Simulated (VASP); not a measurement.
Write the native input for VASP 6.6.1 that does the following.

```yaml
Task: single point
Functional: PBE
Potentials_or_basis: VASP PAW PBE potentials, release 64 (Mn_pv, Si)
Cutoff: 520 eV
k_mesh: 5 × 5 × 5
Occupations: gaussian, width 0.05 eV
Spin: collinear spin, ferromagnetic start
Starting_moments: "[1.5, 1.5, 1.5, 1.5, 0.0, 0.0, 0.0, 0.0] μB"
Fixed_moment: 6 μB
Hubbard_terms: Mn d U = 3.9 eV
Dipole_correction: no
Further_INCAR_settings: ALGO = Normal; EDIFF = 1e-06; NBANDS = 48
```

The structure of MnSi lies in POSCAR:

```
MnSi
1.0
    4.5580000000      0.0000000000      0.0000000000
    0.0000000000      4.5580000000      0.0000000000
    0.0000000000      0.0000000000      4.5580000000
Mn Si
4 4
Direct
    0.1380000000      0.1380000000      0.1380000000
    0.3620000000      0.8620000000      0.6380000000
    0.6380000000      0.3620000000      0.8620000000
    0.8620000000      0.6380000000      0.3620000000
    0.8450000000      0.8450000000      0.8450000000
    0.6550000000      0.1550000000      0.3450000000
    0.3450000000      0.6550000000      0.1550000000
    0.1550000000      0.3450000000      0.6550000000
```

The input as run:

INCAR

```
SYSTEM = MnSi
PREC = Accurate
ENCUT = 520
EDIFF = 1E-6
ISMEAR = 0
SIGMA = 0.05
LREAL = .FALSE.
LASPH = .TRUE.
NELM = 150
ALGO = Normal
ISIF = 2
LWAVE = .FALSE.
LCHARG = .FALSE.
ISPIN = 2
MAGMOM = 1.5 1.5 1.5 1.5 0 0 0 0
LORBIT = 11
NUPDOWN = 6.0
LMAXMIX = 4
LDAU = .TRUE.
LDAUTYPE = 2
LDAUL = 2 -1
LDAUU = 3.9 0
LDAUJ = 0 0
LDAUPRINT = 1
GGA = PE
NBANDS = 48
```

KPOINTS

```
Automatic mesh
0
G
  5 5 5
  0 0 0
```

Potentials or basis: VASP PAW PBE potentials, release 64 (Mn_pv, Si).

The run is started by

```bash
$ cat potpaw_PBE.64/Mn_pv/POTCAR potpaw_PBE.64/Si/POTCAR > POTCAR
$ mpirun -np 1 vasp_std > vasp.out
```

It gave:

The pressure is 2.0 GPa, the largest force is 0.362 eV/Å and the net moment is 6.00 μB per cell. The site moments are Mn +1.87; Si -0.17 μB and the valence electrons inside the program's atomic spheres are Mn 11.97; Si 1.64.

Caveat: the total moment is fixed, so each spin has its own Fermi level and the state may be an excited one; the U is typed as a test and isn't derived for this compound.

It took 3 min on 1 thread of Oxide Virtual Turin-like Processor, on a shared host, peak memory 0.24 GiB.
